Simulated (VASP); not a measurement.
Wanted: the native input for a VASP 6.6.1 run.

```yaml
Task: single point
Functional: PBE
Potentials_or_basis: VASP PAW PBE potentials, release 64 (Li_sv)
Cutoff: 650 eV
k_mesh: 6 × 6 × 6
Occupations: gaussian, width 0.1 eV
Spin: no spin polarisation
Dipole_correction: no
Further_INCAR_settings: ALGO = Normal; EDIFF = 1e-06; NBANDS = 8
```

The structure of Li lies in POSCAR:

```
Li
1.0
    0.0000000000      4.0048140000      4.0048140000
    4.0048140000      0.0000000000      4.0048140000
    4.0048140000      4.0048140000      0.0000000000
Li
1
Direct
    0.5000000000      0.5000000000      0.5000000000
```

One way to write it, as run:

INCAR

```
ALGO = Normal
EDIFF = 1E-6
ENCUT = 650
GGA = PE
GGA_COMPAT = False
ISIF = 2
ISMEAR = 0
LASPH = True
LCHARG = False
LREAL = False
LWAVE = False
NBANDS = 8
NELM = 120
PREC = Accurate
SIGMA = 0.1
```

KPOINTS

```
k-points
0
Gamma
  6 6 6
```

Potentials or basis: VASP PAW PBE potentials, release 64 (Li_sv).

Run with:

```bash
$ cat potpaw_PBE.64/Li_sv/POTCAR > POTCAR
$ mpirun -np 1 vasp_std > vasp.out
```

Results of the run:

| Property | Result |
| --- | --- |
| Pressure | -1.0 GPa |
| Band gap on the k mesh | zero (an odd number of electrons rules out a gap without spin polarisation) |

Run time: 29 s on 1 thread of Intel Xeon 8259CL, on a shared host, peak memory 0.29 GiB.
